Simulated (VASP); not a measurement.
# Cr (Im-3m) in VASP: single point with PBEsol

Aim: the single point of Cr with PBEsol.

All numbers are computed with VASP 6.6.1; they aren't measurements. Logs are shortened: lines on timing, memory, paths and dates and some standing lists are left out, and cuts for length are marked.

### Step 1. The cell of the first run

Symmetry: Im-3m, No. 229, cubic system. The conventional cell has a = 2.969 Å, b = 2.969 Å, c = 2.969 Å, α = 90.00°, β = 90.00°, γ = 90.00°. Cr (site symmetry m-3m) has 14 Cr at 2.57 to 2.97 Å within 3.4 Å.

### Step 2. Single point, PBEsol, collinear spin, antiferromagnetic start

INCAR

```
PREC     = Accurate       # precision mode
ENCUT    = 500            # plane-wave cutoff, eV
EDIFF    = 1E-6           # SCF threshold, eV
ISMEAR   = 0              # smearing method
SIGMA    = 0.1            # smearing width, eV
LREAL    = F              # projectors in reciprocal space
LASPH    = T              # aspherical terms in the spheres
NELM     = 200            # most SCF steps
ALGO     = Normal         # electronic algorithm
ISIF     = 2              # what is computed and relaxed
LWAVE    = F              # write WAVECAR
LCHARG   = F              # write CHGCAR
ISPIN    = 2              # spin polarisation
MAGMOM   = 2.1 -2.1       # initial moments
LORBIT   = 11             # projections on sites
LMAXMIX  = 4              # l up to which the mixer works
GGA      = PS             # functional
NBANDS   = 23             # bands
GGA_COMPAT= F
```

KPOINTS

```
Automatic mesh
0
Gamma
  9 9 9
```

POSCAR

```
Cr
1.0
    2.9688993600      0.0000000000      0.0000000000
    0.0000000000      2.9688993600      0.0000000000
    0.0000000000      0.0000000000      2.9688993600
Cr
2
Direct
    0.0000000000      0.0000000000      0.0000000000
    0.5000000000      0.5000000000      0.5000000000
```

Potentials or basis: VASP PAW PBE potentials, release 64 (Cr_pv).

Run with:

```console
cat potpaw_PBE.64/Cr_pv/POTCAR > POTCAR
mpirun -np 1 vasp_std > vasp.out
```

OUTCAR:

```text
PREC = Accurate
   ENCUT = 500
   EDIFF = 1E-6
   ISMEAR = 0
   LREAL = F
   LASPH = T
   NELM = 200
   ISIF = 2
   ISPIN = 2
   LORBIT = 11
   GGA = PS

 ion  position               nearest neighbor table
   1  0.000  0.000  0.000-   2 2.57   2 2.57   2 2.57   2 2.57   2 2.57   2 2.57   2 2.57   2 2.57

   2  0.500  0.500  0.500-   1 2.57   1 2.57   1 2.57   1 2.57   1 2.57   1 2.57   1 2.57   1 2.57

  LATTYP: Found a simple cubic cell.
 ALAT       =     2.9688993600

  Lattice vectors:

 A1 = (   2.9688993600,   0.0000000000,   0.0000000000)
 A2 = (   0.0000000000,   2.9688993600,   0.0000000000)
 A3 = (   0.0000000000,   0.0000000000,   2.9688993600)

Analysis of symmetry for initial positions (statically):
=====================================================================
 Subroutine PRICEL returns following result:

  LATTYP: Found a body centered cubic cell.
 ALAT       =     2.9688993600

  Lattice vectors:

 A1 = (   1.4844496800,   1.4844496800,  -1.4844496800)
 A2 = (  -1.4844496800,   1.4844496800,   1.4844496800)
 A3 = (   1.4844496800,  -1.4844496800,   1.4844496800)

   2 primitive cells build up your supercell.

 Routine SETGRP: Setting up the symmetry group for a
 simple cubic supercell.

 Subroutine GETGRP returns: Found 48 space group operations
 (whereof 48 operations were pure point group operations)
 out of a pool of 48 trial point group operations.

The static configuration has the point symmetry O_h .

Analysis of symmetry for dynamics (positions and initial velocities):
=====================================================================
 Subroutine PRICEL returns following result:

  LATTYP: Found a body centered cubic cell.
 ALAT       =     2.9688993600

  Lattice vectors:

 A1 = (   1.4844496800,   1.4844496800,  -1.4844496800)
 A2 = (  -1.4844496800,   1.4844496800,   1.4844496800)
 A3 = (   1.4844496800,  -1.4844496800,   1.4844496800)

   2 primitive cells build up your supercell.

 Routine SETGRP: Setting up the symmetry group for a
 simple cubic supercell.

 Subroutine GETGRP returns: Found 48 space group operations
 (whereof 48 operations were pure point group operations)
 out of a pool of 48 trial point group operations.

The dynamic configuration has the point symmetry O_h .

Analysis of structural, dynamic, and magnetic symmetry:
=====================================================================
 Subroutine PRICEL returns following result:

  LATTYP: Found a body centered cubic cell.
 ALAT       =     2.9688993600

  Lattice vectors:

 A1 = (   1.4844496800,   1.4844496800,  -1.4844496800)
 A2 = (  -1.4844496800,   1.4844496800,   1.4844496800)
 A3 = (   1.4844496800,  -1.4844496800,   1.4844496800)

   2 primitive cells build up your supercell.

 Routine SETGRP: Setting up the symmetry group for a
 simple cubic supercell.

 Subroutine GETGRP returns: Found 48 space group operations
 (whereof 48 operations were pure point group operations)
 out of a pool of 48 trial point group operations.

The overall configuration has the point symmetry O_h .

 Subroutine INISYM returns: Found 48 space group operations
 (whereof 48 operations are pure point group operations),
 and found     2 'primitive' translations

----------------------------------------------------------------------------------------

                                     Primitive cell

  volume of cell :      13.0845

  direct lattice vectors                    reciprocal lattice vectors
     1.484449680  1.484449680 -1.484449680     0.336825159  0.336825159  0.000000000
    -1.484449680  1.484449680  1.484449680    -0.000000000  0.336825159  0.336825159
     1.484449680 -1.484449680  1.484449680     0.336825159  0.000000000  0.336825159

  length of vectors
     2.571142267  2.571142267  2.571142267     0.476342708  0.476342708  0.476342708

  position of ions in fractional coordinates (direct lattice)
     0.000000000  0.000000000  0.000000000

  ion indices of the primitive-cell ions
   primitive index   ion index
                 1           1

----------------------------------------------------------------------------------------

 KPOINTS: Automatic mesh

Automatic generation of k-mesh.
 Grid dimensions read from file:
 generate k-points for:    9    9    9

 Generating k-lattice:

  Cartesian coordinates                     Fractional coordinates (reciprocal lattice)
     0.037425018  0.000000000  0.000000000     0.111111111  0.000000000  0.000000000
     0.000000000  0.037425018  0.000000000     0.000000000  0.111111111  0.000000000
     0.000000000  0.000000000  0.037425018     0.000000000  0.000000000  0.111111111

  Length of vectors
     0.037425018  0.037425018  0.037425018

  Shift w.r.t. Gamma in fractional coordinates (k-lattice)
     0.000000000  0.000000000  0.000000000

 Subroutine IBZKPT returns following result:
 ===========================================

 Found     35 irreducible k-points:

 Following reciprocal coordinates:
            Coordinates               Weight
  0.000000  0.000000  0.000000      1.000000
  0.111111  0.000000  0.000000      6.000000
  0.222222  0.000000  0.000000      6.000000
  0.333333  0.000000  0.000000      6.000000
  0.444444  0.000000  0.000000      6.000000
  0.111111  0.111111  0.000000     12.000000
[... 16 lines left out ...]
  0.333333  0.333333  0.111111     24.000000
  0.444444  0.333333  0.111111     48.000000
 [... further k-points ...]
   k-points           NKPTS =     35   k-points in BZ     NKDIM =     35   number of bands    NBANDS=     23
   number of dos      NEDOS =    301   number of ions     NIONS =      2
   total plane-waves  NPLWV =  13824
   dimension x,y,z NGX =    24 NGY =   24 NGZ =   24
   dimension x,y,z NGXF=    48 NGYF=   48 NGZF=   48
   ions per type =               2
   NGX,Y,Z   is equivalent  to a cutoff of  13.44, 13.44, 13.44 a.u.
   NGXF,Y,Z  is equivalent  to a cutoff of  26.88, 26.88, 26.88 a.u.
 SYSTEM =  unknown system
   PREC   = accura    normal or accurate (medium, high low for compatibility)
   ISTART =      0    job   : 0-new  1-cont  2-samecut
   ICHARG =      2    charge: 1-file 2-atom 10-const
   ISPIN  =      2    spin polarized calculation?
   LNONCOLLINEAR =      F non collinear calculations
   LSORBIT =      F    spin-orbit coupling
   LASPH  =      T    aspherical Exc in radial PAW
   ENCUT  =  500.0 eV  36.75 Ry    6.06 a.u.   5.41  5.41  5.41*2*pi/ulx,y,z
   NELM   =    200;   NELMIN=  2; NELMDL= -5     # of ELM steps
   EDIFF  = 0.1E-05   stopping-criterion for ELM
   LREAL  =      F    real-space projection
   EDIFFG = 0.1E-04   stopping-criterion for IOM
   NSW    =      0    number of steps for IOM
   IBRION =     -1    ionic relax: 0-MD 1-quasi-New 2-CG
   NFREE  =      0    steps in history (QN), initial steepest desc. (CG)
   ISIF   =      2    stress and relaxation
   ISYM   =      2    0-nonsym 1-usesym 2-fastsym
   POTIM  = 0.5000    time-step for ionic-motion
   TEBEG  =    0.0;   TEEND  =   0.0 temperature during run
   PSTRESS=    0.0 pullay stress
   NELECT =      24.0000    total number of electrons
   NUPDOWN=      -1.0000    fix difference up-down
   EMIN   =  10.00;   EMAX   =-10.00  energy-range for DOS
   EFERMI =   0.00;   METHOD = LEGACY
   ISMEAR =     0;   SIGMA  =   0.10  broadening in eV -4-tet -1-fermi 0-gaus
   EFERMI_NEDOS =   21; number of points for ismear=-14 and -15
   IALGO  =     38    algorithm
   IMIX   =      4    mixing-type and parameters
     AMIX     =   0.40;   BMIX     =  1.00
     AMIX_MAG =   1.60;   BMIX_MAG =  1.00
  volume/ion in A,a.u.               =      13.08        88.30
  Fermi-wavevector in a.u.,A,eV,Ry     =   1.590559  3.005721 34.421077  2.529878
  Thomas-Fermi vector in A             =   2.689235
   LORBIT       =     11    0 simple, 1 ext, 2 COOP (PROOUT), +10 PAW based schemes
   GGA     = PS    functional components
   LHFCALC =     F    Hartree Fock is set to
   AEXX    =    0.0000 exact exchange contribution
   IVDW    =     0    specifies the selected vdW correction
   LEPSILON=     F    determine dielectric tensor
   LRPA    =     F    only Hartree local field effects (RPA)
 spin polarized calculation
 Gauss-broadening in eV      SIGMA  =   0.10
  energy-cutoff  :      500.00
  volume of cell :       26.17
 maximum number of plane-waves:       691
 NGX is ok and might be reduce to    24

 number of electron      24.0000016 magnetization      -0.0000000

 number of electron      24.0000016 magnetization       0.0000000

 Free energy of the ion-electron system (eV)
  ---------------------------------------------------
  ext. energy  EPLUGINS =         0.00000000
  ---------------------------------------------------
  free energy    TOTEN  =       -20.16025415 eV

  energy without entropy =      -20.15580191  energy(sigma->0) =      -20.15802803

 E-fermi :   9.1732     XC(G=0): -13.0766

 val. band max:        9.1713506597   @ k =   0.4444   0.4444   0.0000
 cond. band min:       9.1769180231   @ k =   0.4444   0.4444   0.1111
 fundamental gap:      0.0055673634
 Fermi energy:         9.1732174739

 spin component 1

 k-point     1 :       0.0000    0.0000    0.0000
  band No.  band energies     occupation
      1     -34.4084      1.00000
      2     -34.4084      1.00000
      3     -34.4084      1.00000
      4     -32.6634      1.00000
      5     -32.6634      1.00000
      6     -32.6634      1.00000
[... 613 lines left out ...]
     22      19.8353      0.00000
     23      23.5433      0.00000

 [... further k-points ...]

 spin component 2

 k-point     1 :       0.0000    0.0000    0.0000
  band No.  band energies     occupation
      1     -34.4084      1.00000
      2     -34.4084      1.00000
      3     -34.4084      1.00000
      4     -32.6634      1.00000
      5     -32.6634      1.00000
      6     -32.6634      1.00000
[... 613 lines left out ...]
     22      19.8353      0.00000
     23      23.5433      0.00000

 [... further k-points ...]

------------------------ aborting loop because EDIFF is reached ----------------------------------------

  FORCE on cell =-STRESS in cart. coord.  units (eV):
  Direction    XX          YY          ZZ          XY          YZ          ZX
  --------------------------------------------------------------------------------------
  -------------------------------------------------------------------------------------
  Total       -3.6049306     -3.6049306     -3.6049306      0.0000000     -0.0000000      0.0000000
  in kB     -220.7095174   -220.7095174   -220.7095174      0.0000000     -0.0000000      0.0000000
  external PRESSURE =    -220.7095174 kB  Pullay stress =       0.0000000 kB

 VOLUME and BASIS-vectors are now :
 -----------------------------------------------------------------------------
  energy-cutoff  :      500.00
  volume of cell :       26.17
      direct lattice vectors                 reciprocal lattice vectors
     2.968899360  0.000000000  0.000000000     0.336825159  0.000000000  0.000000000
     0.000000000  2.968899360  0.000000000     0.000000000  0.336825159  0.000000000
     0.000000000  0.000000000  2.968899360     0.000000000  0.000000000  0.336825159

 POSITION                                       TOTAL-FORCE (eV/Angst)
 -----------------------------------------------------------------------------------
      0.00000      0.00000      0.00000         0.000000      0.000000      0.000000
      1.48445      1.48445      1.48445        -0.000000     -0.000000     -0.000000
 -----------------------------------------------------------------------------------
    total drift:                                0.000000      0.000000     -0.000000

  FREE ENERGIE OF THE ION-ELECTRON SYSTEM (eV)
  ---------------------------------------------------
  free  energy   TOTEN  =       -20.1602541496 eV

  energy  without entropy=      -20.1558019080  energy(sigma->0) =      -20.15802803

 total charge

# of ion       s       p       d       tot
------------------------------------------
    1        0.389   6.332   4.099  10.820
    2        0.389   6.332   4.099  10.820
--------------------------------------------------
tot          0.777  12.665   8.198  21.640

 magnetization (x)

# of ion       s       p       d       tot
------------------------------------------
    1        0.017   0.013   1.667   1.697
    2       -0.017  -0.013  -1.667  -1.697
--------------------------------------------------
tot          0.000   0.000   0.000   0.000
```

Wall time 30 s (1 thread of Intel Xeon 8481C, shared host); peak memory 0.16 GiB.

Results:

| Property | Result |
| --- | --- |
| Free energy | -20.1603 eV |
| Pressure | -22.1 GPa |
| Band gap on the k mesh | zero (filled and empty bands overlap) |
| Net moment | 0.00 μB per cell |
| Site moments | Cr +1.70, -1.70 μB |
| Valence electrons inside the program's atomic spheres | Cr 10.82 |

Caveat: the cell stands under tension; an empty level that is flat over the whole mesh can mark a ghost state of the potentials, or a narrow d or f band; the antiferromagnetic order is the one typed at the start, and another may lie lower; the PAW data sets were made with another functional, which shifts forces and pressure a little.
